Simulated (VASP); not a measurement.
# SbSe (R3m) in VASP: relaxation of cell and atoms with PBE

Aim: the relaxation of cell and atoms of SbSe with PBE.

Program: VASP 6.6.1. These are calculated values, not measurements. Logs are shortened: lines on timing, memory, paths and dates and some standing lists are left out, and cuts for length are marked.

### 1 The cell of the first run

It takes space group R3m (No. 160, trigonal). The conventional cell has a = 4.114 Å, b = 4.114 Å, c = 11.054 Å, α = 90.00°, β = 90.00°, γ = 120.00°. Within 3.6 Å of Sb (site symmetry 3m) lie 6 Se at 2.76 to 3.29 Å. Se (site symmetry 3m) has 6 Sb at 2.76 to 3.29 Å within 3.6 Å.

### 2 Relaxation of cell and atoms, PBE

INCAR reads:

```
ALGO = Normal
EDIFF = 1E-6
EDIFFG = -0.05
ENCUT = 600
GGA = PE
IBRION = 2
ISIF = 3
ISMEAR = 0
LASPH = T
LCHARG = F
LREAL = F
LWAVE = F
NELM = 100
NSW = 80
PREC = Accurate
SIGMA = 0.1
```

KPOINTS reads:

```
k-points
0
Gamma
  6 6 6
```

POSCAR reads:

```
SbSe
1.0
    2.0571490401      1.1876955521      3.6845509304
   -2.0571490401      1.1876955521      3.6845509304
    0.0000000000     -2.3753911041      3.6845509304
Sb Se
1 1
Direct
    0.2303854115      0.2303854115      0.2303854115
    0.7696125885      0.7696125885      0.7696125885
```

Potentials or basis: VASP PAW PBE potentials, release 64 (Sb, Se).

The run is started by

```
$ cat potpaw_PBE.64/Sb/POTCAR potpaw_PBE.64/Se/POTCAR > POTCAR
$ mpirun -np 1 vasp_std > vasp.out
```

OUTCAR:

```text
EDIFF = 1E-6
   EDIFFG = -0.05
   ENCUT = 600
   GGA = PE
   IBRION = 2
   ISIF = 3
   ISMEAR = 0
   LASPH = T
   LREAL = F
   NELM = 100
   NSW = 80
   PREC = Accurate

 ion  position               nearest neighbor table
   1  0.230  0.230  0.230-   2 2.76   2 2.76   2 2.76
   2  0.770  0.770  0.770-   1 2.76   1 2.76   1 2.76

  LATTYP: Found a trigonal (rhomboedric) cell.
 ALAT       =     4.3838793843
 COS(alpha) =     0.5596030353

  Lattice vectors:

 A1 = (   2.0571490401,   1.1876955521,   3.6845509304)
 A2 = (  -2.0571490401,   1.1876955521,   3.6845509304)
 A3 = (   0.0000000000,  -2.3753911041,   3.6845509304)

Analysis of symmetry for initial positions (statically):
=====================================================================
 Subroutine PRICEL returns:
 Original cell was already a primitive cell.

 Routine SETGRP: Setting up the symmetry group for a
 trigonal (rhombohedral) supercell.

 Subroutine GETGRP returns: Found  6 space group operations
 (whereof  6 operations were pure point group operations)
 out of a pool of 12 trial point group operations.

The static configuration has the point symmetry C_3v.

Analysis of symmetry for dynamics (positions and initial velocities):
=====================================================================
 Subroutine PRICEL returns:
 Original cell was already a primitive cell.

 Routine SETGRP: Setting up the symmetry group for a
 trigonal (rhombohedral) supercell.

 Subroutine GETGRP returns: Found  6 space group operations
 (whereof  6 operations were pure point group operations)
 out of a pool of 12 trial point group operations.

The dynamic configuration has the point symmetry C_3v.

 Subroutine INISYM returns: Found  6 space group operations
 (whereof  6 operations are pure point group operations),
 and found     1 'primitive' translations

----------------------------------------------------------------------------------------

                                     Primitive cell

  volume of cell :      54.0140

  direct lattice vectors                    reciprocal lattice vectors
     2.057149040  1.187695552  3.684550930     0.243054825  0.140327769  0.090467832
    -2.057149040  1.187695552  3.684550930    -0.243054825  0.140327769  0.090467832
     0.000000000 -2.375391104  3.684550930     0.000000000 -0.280655537  0.090467832

  length of vectors
     4.383879384  4.383879384  4.383879384     0.294876176  0.294876176  0.294876176

  position of ions in fractional coordinates (direct lattice)
     0.230385412  0.230385412  0.230385412
     0.769612589  0.769612589  0.769612589

  ion indices of the primitive-cell ions
   primitive index   ion index
                 1           1
                 2           2

----------------------------------------------------------------------------------------

 KPOINTS: k-points

Automatic generation of k-mesh.
 Grid dimensions read from file:
 generate k-points for:    6    6    6

 Generating k-lattice:

  Cartesian coordinates                     Fractional coordinates (reciprocal lattice)
     0.040509138  0.023387961  0.015077972     0.166666667  0.000000000 -0.000000000
    -0.040509138  0.023387961  0.015077972     0.000000000  0.166666667 -0.000000000
     0.000000000 -0.046775923  0.015077972     0.000000000  0.000000000  0.166666667

  Length of vectors
     0.049146029  0.049146029  0.049146029

  Shift w.r.t. Gamma in fractional coordinates (k-lattice)
     0.000000000  0.000000000  0.000000000

 Subroutine IBZKPT returns following result:
 ===========================================

 Found     32 irreducible k-points:

 Following reciprocal coordinates:
            Coordinates               Weight
  0.000000  0.000000  0.000000      1.000000
  0.166667  0.000000  0.000000      6.000000
  0.333333  0.000000 -0.000000      6.000000
  0.500000  0.000000  0.000000      3.000000
  0.166667  0.166667  0.000000      6.000000
  0.333333  0.166667  0.000000     12.000000
[... 16 lines left out ...]
  0.500000  0.500000  0.166667      6.000000
 -0.333333  0.500000  0.166667     12.000000
 [... further k-points ...]
   k-points           NKPTS =     32   k-points in BZ     NKDIM =     32   number of bands    NBANDS=      9
   number of dos      NEDOS =    301   number of ions     NIONS =      2
   total plane-waves  NPLWV =  46656
   dimension x,y,z NGX =    36 NGY =   36 NGZ =   36
   dimension x,y,z NGXF=    72 NGYF=   72 NGZF=   72
   ions per type =               1   1
   NGX,Y,Z   is equivalent  to a cutoff of  13.65, 13.65, 13.65 a.u.
   NGXF,Y,Z  is equivalent  to a cutoff of  27.30, 27.30, 27.30 a.u.
 SYSTEM =  unknown system
   PREC   = accura    normal or accurate (medium, high low for compatibility)
   ISTART =      0    job   : 0-new  1-cont  2-samecut
   ICHARG =      2    charge: 1-file 2-atom 10-const
   ISPIN  =      1    spin polarized calculation?
   LNONCOLLINEAR =      F non collinear calculations
   LSORBIT =      F    spin-orbit coupling
   LASPH  =      T    aspherical Exc in radial PAW
   ENCUT  =  600.0 eV  44.10 Ry    6.64 a.u.   8.76  8.76  8.76*2*pi/ulx,y,z
   NELM   =    100;   NELMIN=  2; NELMDL= -5     # of ELM steps
   EDIFF  = 0.1E-05   stopping-criterion for ELM
   LREAL  =      F    real-space projection
   EDIFFG = -.5E-01   stopping-criterion for IOM
   NSW    =     80    number of steps for IOM
   IBRION =      2    ionic relax: 0-MD 1-quasi-New 2-CG
   NFREE  =      1    steps in history (QN), initial steepest desc. (CG)
   ISIF   =      3    stress and relaxation
   ISYM   =      2    0-nonsym 1-usesym 2-fastsym
   POTIM  = 0.5000    time-step for ionic-motion
   TEBEG  =    0.0;   TEEND  =   0.0 temperature during run
   PSTRESS=    0.0 pullay stress
   NELECT =      11.0000    total number of electrons
   NUPDOWN=      -1.0000    fix difference up-down
   EMIN   =  10.00;   EMAX   =-10.00  energy-range for DOS
   EFERMI =   0.00;   METHOD = LEGACY
   ISMEAR =     0;   SIGMA  =   0.10  broadening in eV -4-tet -1-fermi 0-gaus
   EFERMI_NEDOS =   21; number of points for ismear=-14 and -15
   IALGO  =     38    algorithm
   IMIX   =      4    mixing-type and parameters
     AMIX     =   0.40;   BMIX     =  1.00
     AMIX_MAG =   1.60;   BMIX_MAG =  1.00
  volume/ion in A,a.u.               =      27.01       182.25
  Fermi-wavevector in a.u.,A,eV,Ry     =   0.963171  1.820130 12.622108  0.927699
  Thomas-Fermi vector in A             =   2.092694
   LORBIT       =      0    0 simple, 1 ext, 2 COOP (PROOUT), +10 PAW based schemes
   GGA     = PE    functional components
   LHFCALC =     F    Hartree Fock is set to
   AEXX    =    0.0000 exact exchange contribution
   IVDW    =     0    specifies the selected vdW correction
   LEPSILON=     F    determine dielectric tensor
   LRPA    =     F    only Hartree local field effects (RPA)
 conjugate gradient relaxation of ions
 non-spin polarized calculation
 Gauss-broadening in eV      SIGMA  =   0.10
  energy-cutoff  :      600.00
  volume of cell :       54.01
 maximum number of plane-waves:      1820
   NGX = 17   NGY = 17   NGZ = 17

--------------------------------------- Ionic step        1  -------------------------------------------

 number of electron      11.0000000 magnetization

 Free energy of the ion-electron system (eV)
  ---------------------------------------------------
  ext. energy  EPLUGINS =         0.00000000
  ---------------------------------------------------
  free energy    TOTEN  =        -7.41689247 eV

  energy without entropy =       -7.40449081  energy(sigma->0) =       -7.41069164

------------------------ aborting loop because EDIFF is reached ----------------------------------------

  FORCE on cell =-STRESS in cart. coord.  units (eV):
  Direction    XX          YY          ZZ          XY          YZ          ZX
  --------------------------------------------------------------------------------------
  -------------------------------------------------------------------------------------
  Total        1.5338713      1.5338713      1.5987884      0.0000000      0.0000000      0.0000000
  in kB       45.4980515     45.4980515     47.4236370      0.0000000      0.0000000      0.0000000
  external PRESSURE =      46.1399133 kB  Pullay stress =       0.0000000 kB
[... 89 lines left out ...]
  FREE ENERGIE OF THE ION-ELECTRON SYSTEM (eV)
  ---------------------------------------------------
  free  energy   TOTEN  =        -7.5212524300 eV

  energy  without entropy=       -7.5082549226  energy(sigma->0) =       -7.51475368

 E-fermi :   5.5593     XC(G=0):  -9.3325

 val. band max:        5.5506883143   @ k =   0.5000   0.1667   0.0000
 cond. band min:       5.5648933201   @ k =   0.5000   0.5000   0.5000
 fundamental gap:      0.0142050059
 Fermi energy:         5.5593122511

 k-point     1 :       0.0000    0.0000    0.0000
  band No.  band energies     occupation
      1      -9.0371      2.00000
      2      -2.1471      2.00000
      3       2.1594      2.00000
      4       2.7408      2.00000
      5       2.7408      2.00000
      6       7.2529      0.00000
      7       7.5364      0.00000
      8       7.5364      0.00000
      9      10.6170      0.00000
[... 265 lines left out ...]
 k-point    24 :      -0.3333    0.5000    0.1667
  band No.  band energies     occupation
      1      -7.8021      2.00000
      2      -3.7174      2.00000
      3      -0.1530      2.00000
      4       0.6412      2.00000
      5       2.6361      2.00000
      6       6.3595      0.00000
      7       8.3230      0.00000
      8       9.2173      0.00000
      9      10.1274      0.00000

 [... further k-points ...]

 E-fermi :   7.5931     XC(G=0): -10.1079

 val. band max:        7.5889700717   @ k =   0.5000   0.0000   0.0000
 cond. band min:       7.6308174639   @ k =   0.1667   0.1667   0.0000
 fundamental gap:      0.0418473922
 Fermi energy:         7.5930503393

 k-point     1 :       0.0000    0.0000    0.0000
  band No.  band energies     occupation
      1      -8.2604      2.00000
      2       0.2103      2.00000
      3       3.0132      2.00000
      4       4.7132      2.00000
      5       4.7132      2.00000
      6       9.5792      0.00000
      7      10.1281      0.00000
      8      10.1281      0.00000
      9      12.5712      0.00000
[... 265 lines left out ...]
 k-point    24 :      -0.3333    0.5000    0.1667
  band No.  band energies     occupation
      1      -6.3934      2.00000
      2      -2.1192      2.00000
      3       0.7651      2.00000
      4       1.7686      2.00000
      5       4.2969      2.00000
      6       8.5688      0.00000
      7      10.5060      0.00000
      8      11.7582      0.00000
      9      12.6656      0.00000

 [... further k-points ...]

[... ionic steps 4 to 13 ...]

--------------------------------------- Ionic step       14  -------------------------------------------

 number of electron      11.0000000 magnetization

------------------------ aborting loop because EDIFF is reached ----------------------------------------

  FORCE on cell =-STRESS in cart. coord.  units (eV):
  Direction    XX          YY          ZZ          XY          YZ          ZX
  --------------------------------------------------------------------------------------
  -------------------------------------------------------------------------------------
  Total        0.1766618      0.1766618      0.1083596      0.0000000      0.0000000      0.0000000
  in kB        5.5357380      5.5357380      3.3954730      0.0000000      0.0000000      0.0000000
  external PRESSURE =       4.8223164 kB  Pullay stress =       0.0000000 kB
[... 57 lines left out ...]
  energy  without entropy=       -7.7489278267  energy(sigma->0) =       -7.75072732

--------------------------------------- Ionic step       16  -------------------------------------------

 number of electron      11.0000000 magnetization

 Free energy of the ion-electron system (eV)
  ---------------------------------------------------
  ext. energy  EPLUGINS =         0.00000000
  ---------------------------------------------------
  free energy    TOTEN  =        -7.75361044 eV

  energy without entropy =       -7.75006298  energy(sigma->0) =       -7.75183671

 E-fermi :   6.4042     XC(G=0):  -9.8763

 val. band max:        6.3357265835   @ k =  -0.1667   0.1667   0.0000
 cond. band min:       6.4418271451   @ k =   0.5000   0.0000   0.0000
 fundamental gap:      0.1061005616
 Fermi energy:         6.4042301105

 k-point     1 :       0.0000    0.0000    0.0000
  band No.  band energies     occupation
      1      -8.2987      2.00000
      2      -1.1302      2.00000
      3       1.9859      2.00000
      4       4.6264      2.00000
      5       4.6264      2.00000
      6       9.3000      0.00000
      7       9.3000      0.00000
      8      10.0208      0.00000
      9      10.6918      0.00000
[... 265 lines left out ...]
 k-point    24 :      -0.3333    0.5000    0.1667
  band No.  band energies     occupation
      1      -6.6337      2.00000
      2      -2.6232      2.00000
      3       0.5049      2.00000
      4       1.4421      2.00000
      5       3.7781      2.00000
      6       7.3966      0.00000
      7       9.5624      0.00000
      8      10.6385      0.00000
      9      11.3457      0.00000

 [... further k-points ...]
[... 5 lines left out ...]
  --------------------------------------------------------------------------------------
  -------------------------------------------------------------------------------------
  Total        0.0817524      0.0817524      0.0795294      0.0000000      0.0000000      0.0000000
  in kB        2.5504925      2.5504925      2.4811419      0.0000000      0.0000000      0.0000000
  external PRESSURE =       2.5273756 kB  Pullay stress =       0.0000000 kB
[... 17 lines left out ...]
  FREE ENERGIE OF THE ION-ELECTRON SYSTEM (eV)
  ---------------------------------------------------
  free  energy   TOTEN  =        -7.7536104370 eV

  energy  without entropy=       -7.7500629789  energy(sigma->0) =       -7.75183671

 reached required accuracy - stopping structural energy minimisation
```

Run time: 2.8 min. Hardware: 1 thread of AMD EPYC 7R43 (Zen 3), shared host; peak memory 0.19 GiB.

Results:

```yaml
Free_energy: -7.7536 eV
Relaxed_volume: 25.68 Å³/atom
Relaxed_cell: a = 4.584 Å, b = 4.584 Å, c = 4.584 Å, α = 49.59°, β = 49.59°, γ = 49.59°
Space_group_after_relaxing_to_0.05_Å: R-3m (No. 166)
Energy_gained_by_relaxing: 168.4 meV/atom
Ionic_steps: 16
Pressure_after_relaxing: 0.3 GPa
Largest_force_after_relaxing: 0.024 eV/Å
```

Forces in eV/Å, atoms in the order of the input:
```
Sb   0.000  0.000 -0.024
Se   0.000  0.000  0.024
```

Step by step:
```
step  energy change (eV)  largest force (eV/Å)  pressure (GPa)  volume (Å³)
   1              0.0000                1.1423            4.61        54.01
   2             -0.0910                0.3268           -3.15        60.32
   3             -0.1044                0.5149           -1.47        58.53
   4             -0.1493                0.4810           -1.44        57.46
   5             -0.2589                0.2705           -0.79        54.33
   6             -0.0531                1.5288            9.15        48.32
   7             -0.2835                0.0988           -0.08        53.23
   8             -0.2898                0.0895            0.92        52.25
   9             -0.3176                0.2177           -0.03        52.45
  10             -0.3194                0.2330           -0.20        52.51
  11             -0.3289                0.1458           -0.23        52.14
  12             -0.3337                0.0320           -0.06        51.41
  13             -0.3341                0.0528           -0.15        51.58
  14             -0.3356                0.0425            0.48        51.13
  15             -0.3356                0.0430            0.48        51.14
  16             -0.3367                0.0244            0.25        51.36
```

Final structure:
```
Sb Se
1.0
     1.92248    1.10994    4.01118
    -1.92248    1.10994    4.01118
     0.00000   -2.21989    4.01118
Sb Se
1 1
Cartesian
  0.0000 0.0000 3.0167
  0.0000 0.0000 9.0168
```

Caveat: spin-orbit coupling is left out, which moves the levels of the heavy elements; the relaxation stopped at a loose force limit of 0.05 eV/Å, so its end isn't a converged minimum.
